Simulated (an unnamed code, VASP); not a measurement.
## One calculation of InSbH2, two programs

INCAR

```
PREC = Accurate
ENCUT = 400
EDIFF = 1E-6
ISMEAR = 0
SIGMA = 0.05
LREAL = F
LASPH = T
NELM = 120
ALGO = Normal
ISIF = 2
LWAVE = F
LCHARG = F
LDIPOL = T
IDIPOL = 3
DIPOL = 0.5 0.5 0.282
GGA = PE
IVDW = 12
NBANDS = 18
GGA_COMPAT = F
NELMDL = -8
```

File KPOINTS:

```
regular mesh
0
Gamma
  6 6 1
```

Contents of POSCAR:

```
InSbH2
1.0
    4.6453219063      0.0000000000      0.0000000000
   -2.3226609532      4.0229667796      0.0000000000
    0.0000000000      0.0000000000     18.7745581424
In Sb H
1 1 2
Direct
    0.3333333333      0.6666666667      0.2543100139
    0.6666666667      0.3333333333      0.2130542817
    0.1858081463      0.5929044771      0.3294116482
   -0.1858081463      0.4070955229      0.3294116482
```

Input for the unnamed code:

```yaml
crystal:
  lattice:
    - [4.6453219063, 0.0, 0.0]
    - [-2.3226609532, 4.0229667796, 0.0]
    - [0.0, 0.0, 18.7745581424]
  atoms:
    - { symbol: In, position: [0.3333333333, 0.6666666667, 0.2543100139] }
    - { symbol: Sb, position: [0.6666666667, 0.3333333333, 0.2130542817] }
    - { symbol: H, position: [0.1858081463, 0.5929044771, 0.3294116482] }
    - { symbol: H, position: [-0.1858081463, 0.4070955229, 0.3294116482] }
basis:
  ecutwfc: 420
kpoints:
  mp_grid: { grid: [6, 6, 1] }
hamiltonian:
  xc: pbe
  pseudopotentials: { kind: paw, paw: { folder: soft_1 } }
  dispersion: d3bj
scf:
  occupations: { method: gaussian, width: 0.05 }
output:
  forces: true
  eigenvalues: true
efield:
  axis: 3
  dipole_correction: true
  ramp_width: 0.04
```

Alike in both runs: task single point; functional PBE; dispersion D3(BJ); k mesh 6 × 6 × 1; occupations gaussian, width 0.05 eV; no spin polarisation.

|  | VASP | unnamed code |
| --- | --- | --- |
| version | VASP 6.6.1 | unnamed code |
| potentials or method | VASP PAW PBE potentials, release 64 (In_d, Sb, H), cutoff 400 eV | scalar-relativistic, plane waves, PAW |
| valence electrons in the cell | 20 | 30 |

```tsv
	VASP	unnamed code	unnamed code less VASP
gap on the k mesh at the Fermi level (eV)	0.65	0.65	+0.002
least direct gap on the mesh (eV)	0.84	0.84	-0.005
rms of the force components (eV/Å)	1.694	1.724	+0.0305
```

Atom by atom the forces differ by 0.033 eV/Å (rms over components). VASP's potentials hold 20 valence electrons a cell and the unnamed code's 30, so a difference there can come from the potentials and not from the codes. The unnamed code's warnings: structure snapped to symmetry.

Spin-orbit coupling is off throughout.

Cost of the runs:

|  | unnamed code | VASP |
| --- | --- | --- |
| wall time | 7.5 s | not given |
| run on | 1 thread | 1 core |
| processor | Intel Xeon Platinum 8488C (Sapphire Rapids) | Intel Xeon 8259CL |
| launch command | `dft run input.yaml --threads 1 --pin off --max-ram 3072MiB --backend cpu --events-out ev --progress --plain --runs-dir out` | `mpirun -np 1 vasp_std > vasp.out` |

Each run was timed once on a shared host, so it is rough. A time includes anything else that the run computed. The unnamed code was a development build. These times show the scale of the cost.
